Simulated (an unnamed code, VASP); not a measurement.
One calculation of RbCl, two programs

File POSCAR:

```
RbCl
1.0
    0.0000000000      3.3058125293      3.3058125293
    3.3058125293      0.0000000000      3.3058125293
    3.3058125293      3.3058125293      0.0000000000
Rb Cl
1 1
Direct
    0.0000000000      0.0000000000      0.0000000000
    0.5000000000      0.5000000000      0.5000000000
```

INCAR.step1

```
ALGO = Normal ; EDIFF = 1E-5
ENCUT = 400 ; GGA = PE
GGA_COMPAT = F ; ISIF = 2
ISMEAR = 0 ; LASPH = T
LCHARG = F ; LREAL = F
LWAVE = T ; NBANDS = 15
NELM = 120 ; PREC = Accurate
SIGMA = 0.01
```

The input INCAR.step2:

```
AEXX = 0.25 ; ALGO = Normal
EDIFF = 1E-6 ; ENCUT = 400
GGA = PE ; GGA_COMPAT = F
ISIF = 2 ; ISMEAR = 0
ISTART = 1 ; LASPH = T
LCHARG = F ; LHFCALC = T
LREAL = F ; LWAVE = F
NBANDS = 15 ; NELM = 120
PREC = Accurate ; PRECFOCK = Normal
SIGMA = 0.01
```

Contents of KPOINTS:

```
k-points
0
Gamma
  4 4 4
```

Input for the unnamed code:

```yaml
crystal:
  lattice:
    - [0.0, 3.3058125293, 3.3058125293]
    - [3.3058125293, 0.0, 3.3058125293]
    - [3.3058125293, 3.3058125293, 0.0]
  atoms:
    - { symbol: Rb, position: [0.0, 0.0, 0.0] }
    - { symbol: Cl, position: [0.5, 0.5, 0.5] }
kpoints:
  mp_grid: { grid: [4, 4, 4] }
  band_path:
    path:
      - [0.0, 0.0, 0.0]
      - [0.5, 0.0, 0.5]
      - [0.625, 0.25, 0.625]
      - [0.375, 0.375, 0.75]
      - [0.5, 0.5, 0.5]
      - [0.5, 0.25, 0.75]
    npoints: 1
hamiltonian:
  xc: pbe0
scf:
  occupations: { method: fixed }
  n_extra_bands: 4
output:
  forces: true
  stress: true
  eigenvalues: true
```

Alike in both runs: task single point; functional PBE0; k mesh 4 × 4 × 4; no spin polarisation.

```csv
,VASP,unnamed code
version,VASP 6.6.1,unnamed code
potentials or method,"VASP PAW PBE potentials, release 64 (Rb_sv, Cl)","plane waves, PAW"
plane-wave cutoff (eV),400,420
occupations,"gaussian, width 0.01 eV",fixed
valence electrons in the cell,16,16
```

The unnamed code gave:

* gap on the k mesh at the Fermi level (eV): 6.99
* pressure (GPa): 0.3

Problem. Estimate VASP's values.

Solution. gap on the k mesh at the Fermi level (eV): 7.00; pressure (GPa): 0.3.

The unnamed code's warnings: stress exchange threshold loose, stress scf threshold loose.

Cost of the runs:

|  | unnamed code | VASP |
| --- | --- | --- |
| wall time | 14 s | not given |
| run on | 2 threads | 1 core |
| processor | not recorded | Intel Xeon 6975P-C (Granite Rapids) |
| launch command | `dft run input.yaml --threads 2 --pin off --max-ram 2211MiB --backend cpu --events-out ev --progress --plain --runs-dir out` | `mpirun -np 1 vasp_std > vasp.out` |

Each run was timed once on a shared host, so it is rough. A run may also have computed things that aren't shown. The unnamed code was a development build. These times show the scale of the cost.
